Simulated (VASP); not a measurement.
Write the native input for VASP 6.6.1 that does the following.

```
Task                   : single point
Functional             : LDA
Potentials or basis    : VASP PAW LDA potentials, release 64 (Bi_d, Te)
Cutoff                 : 500 eV
k mesh                 : 9 × 9 × 9
Occupations            : gaussian, width 0.02 eV
Spin                   : no spin polarisation
Dipole correction      : no
Further INCAR settings : ALGO = Normal; EDIFF = 1e-06; NBANDS = 32
```

The structure of Bi2Te3 lies in POSCAR:

```
Bi2Te3
1.0
    2.1768270044      1.2567916569      9.9620677761
   -2.1768270044      1.2567916569      9.9620677761
    0.0000000000     -2.5135833139      9.9620677761
Bi Te
2 3
Direct
    0.5997556977      0.5997556977      0.5997556977
    0.4002443023      0.4002443023      0.4002443023
    0.7909750266      0.7909750266      0.7909750266
    1.0000000000      0.0000000000      0.0000000000
    0.2090249734      0.2090249734      0.2090249734
```

One way to write it, as run:

INCAR

```
PREC = Accurate ; ENCUT = 500
EDIFF = 1E-6 ; ISMEAR = 0
SIGMA = 0.02 ; LREAL = F
LASPH = T ; NELM = 120
ALGO = Normal ; ISIF = 2
LWAVE = F ; LCHARG = F
NBANDS = 32 ; GGA_COMPAT = F
```

KPOINTS

```
regular mesh
0
Gamma
  9 9 9
```

Potentials or basis: VASP PAW LDA potentials, release 64 (Bi_d, Te).

Run with:

```sh
$ cat potpaw_LDA.64/Bi_d/POTCAR potpaw_LDA.64/Te/POTCAR > POTCAR
$ mpirun -np 1 vasp_std > vasp.out
```

Results of the run:

```
Pressure               : 0.1 GPa
Largest force          : 0.035 eV/Å
Band gap on the k mesh : 0.14 eV
```

Caveat: spin-orbit coupling is left out, which moves the levels of the heavy elements.

Wall time 49 min on 1 thread of Oxide Virtual Turin-like Processor, with other jobs on the host, peak memory 0.85 GiB.
